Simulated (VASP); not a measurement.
# ZrTi3N4 (P-6m2) in VASP: further runs, part 2 of 3

VASP 6.6.1. Earlier steps stand in the parts before.

## (3) Single point, PBE, collinear spin

File INCAR:

```
SYSTEM = ZrTi3N4
  ALGO = Normal
  EDIFF = 1E-6
  ENCUT = 600
  GGA = PE
  GGA_COMPAT = .False.
  ISIF = 2
  ISMEAR = 0
  ISPIN = 2
  LASPH = .True.
  LCHARG = .False.
  LMAXMIX = 4
  LORBIT = 11
  LREAL = .False.
  LWAVE = .False.
  MAGMOM = 0 1 1 1 0 0 0 0
  NBANDS = 48
  NELM = 200
  PREC = Accurate
  SIGMA = 0.1
```

File KPOINTS:

```
k-points
0
Gamma
  6 6 2
  0 0 0
```

File POSCAR:

```
ZrTi3N4
1.0
    3.0015605839      0.0000000027      0.0000000000
   -1.5007802943      2.5994277153      0.0000000000
    0.0000000000      0.0000000000     10.4910700593
Zr Ti N
1 3 4
Direct
    0.6666666667      0.3333333333      0.5000000000
    0.3333333333      0.6666666667      0.7566772925
    0.3333333333      0.6666666667      0.2433227075
    0.6666666667      0.3333333333      0.0000000000
    0.0000000000      0.0000000000      0.6356633274
    0.0000000000      0.0000000000      0.1214575430
    0.0000000000      0.0000000000      0.8785424570
    0.0000000000      0.0000000000      0.3643366726
```

Potentials or basis: VASP PAW PBE potentials, release 64 (Zr_sv, Ti_sv, N).

Started as:

```
cat potpaw_PBE.64/Zr_sv/POTCAR potpaw_PBE.64/Ti_sv/POTCAR potpaw_PBE.64/N/POTCAR > POTCAR
mpirun -np 1 vasp_std > vasp.out
```

OUTCAR:

```text
SYSTEM = ZrTi3N4
   EDIFF = 1E-6
   ENCUT = 600
   GGA = PE
   ISIF = 2
   ISMEAR = 0
   ISPIN = 2
   LASPH = .True.
   LORBIT = 11
   LREAL = .False.
   NELM = 200
   PREC = Accurate

 ion  position               nearest neighbor table
   1  0.667  0.333  0.500-   5 2.24   8 2.24   5 2.24   8 2.24   5 2.24   8 2.24   2 3.20   3 3.20
                             2 3.20   3 3.20   2 3.20   3 3.20
   2  0.333  0.667  0.757-   5 2.15   5 2.15   5 2.15   7 2.15   7 2.15   7 2.15   1 3.20   1 3.20
                             1 3.20
   3  0.333  0.667  0.243-   8 2.15   8 2.15   8 2.15   6 2.15   6 2.15   6 2.15   1 3.20   1 3.20
                             1 3.20
   4  0.667  0.333  0.000-   6 2.15   7 2.15   6 2.15   7 2.15   6 2.15   7 2.15
   5  0.000  0.000  0.636-   2 2.15   2 2.15   2 2.15   1 2.24   1 2.24   1 2.24
   6  0.000  0.000  0.121-   4 2.15   4 2.15   4 2.15   3 2.15   3 2.15   3 2.15
   7  0.000  0.000  0.879-   4 2.15   4 2.15   4 2.15   2 2.15   2 2.15   2 2.15
   8  0.000  0.000  0.364-   3 2.15   3 2.15   3 2.15   1 2.24   1 2.24   1 2.24

  LATTYP: Found a hexagonal cell.
 ALAT       =     3.0015605839
 C/A-ratio  =     3.4952051661

  Lattice vectors:

[... 1589 lines left out ...]
 VOLUME and BASIS-vectors are now :
 -----------------------------------------------------------------------------
  energy-cutoff  :      600.00
  volume of cell :       81.85
      direct lattice vectors                 reciprocal lattice vectors
     3.001560584  0.000000003  0.000000000     0.333160025  0.192350031  0.000000000
    -1.500780294  2.599427715  0.000000000    -0.000000000  0.384700061  0.000000000
     0.000000000  0.000000000 10.491070059     0.000000000  0.000000000  0.095319161

 POSITION                                       TOTAL-FORCE (eV/Angst)
 -----------------------------------------------------------------------------------
      1.50078      0.86648      5.24554        -0.000000     -0.000000      0.000000
     -0.00000      1.73295      7.93835         0.000000     -0.000000      0.006364
     -0.00000      1.73295      2.55272         0.000000      0.000000     -0.006364
      1.50078      0.86648      0.00000         0.000000     -0.000000      0.000000
      0.00000      0.00000      6.66879        -0.000000      0.000000     -0.011906
      0.00000      0.00000      1.27422        -0.000000      0.000000      0.000601
      0.00000      0.00000      9.21685        -0.000000      0.000000     -0.000601
      0.00000      0.00000      3.82228        -0.000000     -0.000000      0.011906
 -----------------------------------------------------------------------------------
    total drift:                               -0.000000      0.000000      0.000000

  FREE ENERGIE OF THE ION-ELECTRON SYSTEM (eV)
  ---------------------------------------------------
  free  energy   TOTEN  =       -78.1451934221 eV

  energy  without entropy=      -78.1249418950  energy(sigma->0) =      -78.13506766

 total charge

# of ion       s       p       d       tot
------------------------------------------
    1        2.186   6.048   1.789  10.023
    2        2.175   6.204   1.937  10.316
    3        2.175   6.204   1.937  10.316
    4        2.176   6.202   1.926  10.304
    5        1.243   2.494   0.000   3.737
    6        1.243   2.470   0.000   3.713
    7        1.243   2.470   0.000   3.713
    8        1.243   2.494   0.000   3.737
--------------------------------------------------
tot         13.685  34.585   7.588  55.858

 magnetization (x)

# of ion       s       p       d       tot
------------------------------------------
    1        0.000   0.000   0.000   0.000
    2        0.000   0.000   0.001   0.001
    3        0.000   0.000   0.001   0.001
    4        0.000   0.000   0.001   0.001
    5       -0.000  -0.000   0.000  -0.000
    6       -0.000  -0.000   0.000  -0.000
    7       -0.000  -0.000   0.000  -0.000
    8       -0.000  -0.000   0.000  -0.000
--------------------------------------------------
tot         -0.000  -0.000   0.002   0.002
```

OSZICAR:

```text
N       E                     dE             d eps       ncg     rms          rms(c)
DAV:   1     0.103066505610E+04    0.10307E+04   -0.35272E+04  2688   0.188E+03
DAV:   2     0.693207508974E+02   -0.96134E+03   -0.91115E+03  2704   0.581E+02
DAV:   3    -0.845823176162E+02   -0.15390E+03   -0.14897E+03  3912   0.205E+02
DAV:   4    -0.971387529452E+02   -0.12556E+02   -0.12481E+02  3888   0.563E+01
DAV:   5    -0.978307026053E+02   -0.69195E+00   -0.69140E+00  4208   0.117E+01    0.417E+01
DAV:   6    -0.802346365962E+02    0.17596E+02   -0.13964E+02  3928   0.684E+01    0.181E+01
DAV:   7    -0.795214922814E+02    0.71314E+00   -0.45452E+01  3952   0.431E+01    0.137E+01
DAV:   8    -0.784808279516E+02    0.10407E+01   -0.15411E+01  3768   0.161E+01    0.859E+00
DAV:   9    -0.787509868610E+02   -0.27016E+00   -0.94343E+00  4192   0.126E+01    0.676E+00
DAV:  10    -0.781700974641E+02    0.58089E+00   -0.44248E+00  3744   0.925E+00    0.215E+00
DAV:  11    -0.781411626911E+02    0.28935E-01   -0.30623E-01  3968   0.402E+00    0.816E-01
DAV:  12    -0.781445505764E+02   -0.33879E-02   -0.35067E-02  3448   0.117E+00    0.369E-01
DAV:  13    -0.781451160435E+02   -0.56547E-03   -0.49031E-03  3640   0.517E-01    0.992E-02
DAV:  14    -0.781451547066E+02   -0.38663E-04   -0.64830E-04  3880   0.153E-01    0.545E-02
DAV:  15    -0.781451761390E+02   -0.21432E-04   -0.60658E-05  3992   0.458E-02    0.323E-02
DAV:  16    -0.781451924700E+02   -0.16331E-04   -0.36924E-05  3520   0.300E-02    0.150E-02
DAV:  17    -0.781451934221E+02   -0.95207E-06   -0.74094E-06  3272   0.151E-02
   1 F= -.78145193E+02 E0= -.78135068E+02  d E =-.202515E-01  mag=     0.0043
```

Run time: 3.4 min. Hardware: 1 thread of Oxide Virtual Turin-like, shared host; peak memory 0.27 GiB.

Results:

- Free energy: -78.1452 eV
- Pressure: 0.3 GPa
- Largest force: 0.012 eV/Å
- Band gap on the k mesh: zero (filled and empty bands overlap)
- Net moment: 0.01 μB per cell
- Valence electrons inside the program's atomic spheres: Zr 10.02; Ti 10.32, 10.30 (each value once); N 3.74, 3.71 (each value once)

Forces on the atoms (eV/Å):
```
Zr   0.000  0.000  0.000
Ti   0.000  0.000  0.006
Ti   0.000  0.000 -0.006
Ti   0.000  0.000  0.000
N    0.000  0.000 -0.012
N    0.000  0.000  0.001
N    0.000  0.000 -0.001
N    0.000  0.000  0.012
```

Levels at points of the mesh, in eV from the Fermi level:
Spin up:
```
           k point  band 32  band 33  band 34  band 35  band 36  band 37
(0.00, 0.00, 0.00)    -0.95    -0.71     0.24     0.24     0.85     0.85
(0.50, 0.00, 0.00)    -2.25    -1.85    -0.11     0.13     1.79     2.13
(0.00, 0.00, 0.50)    -2.86     0.56     0.68     0.68     0.76     0.87
(0.50, 0.00, 0.50)    -3.02    -1.18    -0.83     0.94     1.19     2.13
```
Spin down:
| k point | band 32 | band 33 | band 34 | band 35 | band 36 | band 37 |
| --- | --- | --- | --- | --- | --- | --- |
| (0.00, 0.00, 0.00) | -0.95 | -0.71 | 0.25 | 0.25 | 0.85 | 0.85 |
| (0.50, 0.00, 0.00) | -2.25 | -1.85 | -0.11 | 0.13 | 1.79 | 2.13 |
| (0.00, 0.00, 0.50) | -2.86 | 0.56 | 0.68 | 0.68 | 0.76 | 0.87 |
| (0.50, 0.00, 0.50) | -3.02 | -1.18 | -0.83 | 0.94 | 1.19 | 2.13 |

Caveat: the k points lie up to 0.40 Å⁻¹ apart, too coarse for converged energies and pressures of a metal.

[end of part 2 of 3]
